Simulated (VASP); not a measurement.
Runs of VASP 6.6.1 on Mn. The structure is that of space group Pm-3m (No. 221), or close to it. The cells are those of the table. This isn't the form of Mn at room conditions, which is a 58-atom cubic cell.

```csv
cell,gap on the mesh (eV),pressure (GPa),moment (μB)
"a = 2.398 Å, 1 atom",none,(a),1.27
"a = 2.309 Å, 1 atom",none,0.1,0.64
"a = 2.246 Å, 1 atom",none,18.0,0.40
"a = 2.340 Å, 1 atom",none,(c),(b)
```

Alike in all rows: task single point; level RPBE; potentials or basis VASP PAW PBE potentials, release 64 (Mn_pv); spin collinear, ferromagnetic start; k mesh 15 × 15 × 15; cutoff (eV) 500; smearing fermi-dirac 0.05 eV.

Task: Estimate the missing entries.

Result: (a) -11.4; (b) 0.77; (c) -5.9.

Caveats: the PAW data sets were made with another functional, which shifts forces and pressure a little; the cell stands under tension (at least some runs); the cell stands under pressure (at least some runs).

A gap of «none» marks levels without a gap at the run's occupations.

Timing: 4 timed runs behind this (RPBE single point) needed 25 to 48 s of wall time each, on one MPI rank of Intel Xeon (Emerald Rapids) or Intel Xeon 8481C. Launch command: `mpirun -np 1 vasp_std > vasp.out`. The hosts were shared, so the times are rough.
